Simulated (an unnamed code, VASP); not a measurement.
# SrB in VASP and in the unnamed code

```
Sr B
1.0
     0.00000    2.98122    2.98122
     2.98122    0.00000    2.98122
     2.98122    2.98122    0.00000
Sr B
1 1
Direct
  0.50000 0.50000 0.50000
  0.00000 0.00000 0.00000
```

Change from the starting cell: species swapped into the GeTe type (Fm-3m, No. 225).

Alike in both runs: functional PBE; k mesh 6 × 6 × 6; occupations gaussian, width 0.1 eV; no spin polarisation.

The unnamed code relaxed the structure, and its values are those at the end. VASP's run is a single point on that final structure, the one shown.

|  | VASP | unnamed code |
| --- | --- | --- |
| version | VASP 6.6.1 | unnamed code |
| potentials or method | VASP PAW PBE potentials, release 64 (Sr_sv, B) | scalar-relativistic, plane waves, PAW |
| plane-wave cutoff (eV) | 500 | 420 |
| valence electrons in the cell | 13 | 13 |

```tsv
	VASP	unnamed code	unnamed code less VASP
gap on the k mesh at the Fermi level (eV)	none	none	-
pressure (GPa)	0.1	0.0	-0.06
```

A gap of «none» marks a metal or a gap that the smearing closes.

Run times:

|  | VASP | unnamed code |
| --- | --- | --- |
| wall time | not given | 4.8 s |
| run on | 1 core | 1 thread |
| processor | Intel Xeon Platinum 8375C (Ice Lake) | Intel Xeon Platinum 8375C (Ice Lake) |
| launch command | `mpirun -np 1 vasp_std > vasp.out` | `dft run input.yaml --threads 1 --pin off --max-ram 2048MiB --backend cpu --events-out ev --progress --plain --runs-dir out` |

Each time is that of a single run on a host shared with other jobs, which can slow it. The unnamed code's time covers its whole relaxation, of 7 steps. The unnamed code was a development build. These times show the scale of the cost.
